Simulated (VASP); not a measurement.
## Rh: electric field gradients with PBE

Rh:

```xyz
2
Lattice="0.0000 2.7796 2.7796 2.7796 0.0000 2.7796 2.7796 2.7796 0.0000" Properties=species:S:1:pos:R:3 pbc="T T T"
Rh    0.0000    0.0000    0.0000
Rh    1.3898    1.3898    1.3898
```

This isn't the form of Rh at room conditions, which is fcc.

* Program: VASP 6.6.1
* Task: electric field gradients
* Functional: PBE
* Potentials or basis: VASP PAW PBE potentials, release 64 (Rh_pv)
* Cutoff: 520 eV
* k mesh: 11 × 11 × 11
* Occupations: fermi-dirac, width 0.08 eV
* Spin: no spin polarisation
* Dipole correction: no
* Further INCAR settings: ALGO = Normal; EDIFF = 1e-08; NBANDS = 22

```yaml
Pressure: -2.8 GPa
Band_gap_on_the_k_mesh: zero (bands 15 and 16 overlap by 1.07 eV)
Largest_electric_field_gradient_by_atom: zero within the noise of the run
```

Levels at points of the mesh, in eV from the Fermi level:
```tsv
k point	band 12	band 13	band 14	band 15	band 16	band 17	band 18	band 19
(0.00, 0.00, 0.00)	-3.76	-1.37	-1.37	-1.37	0.34	0.34	12.43	12.56
```

Wall time 82 s on 1 thread of AMD EPYC 7R13 (shared host), peak memory 0.16 GiB.
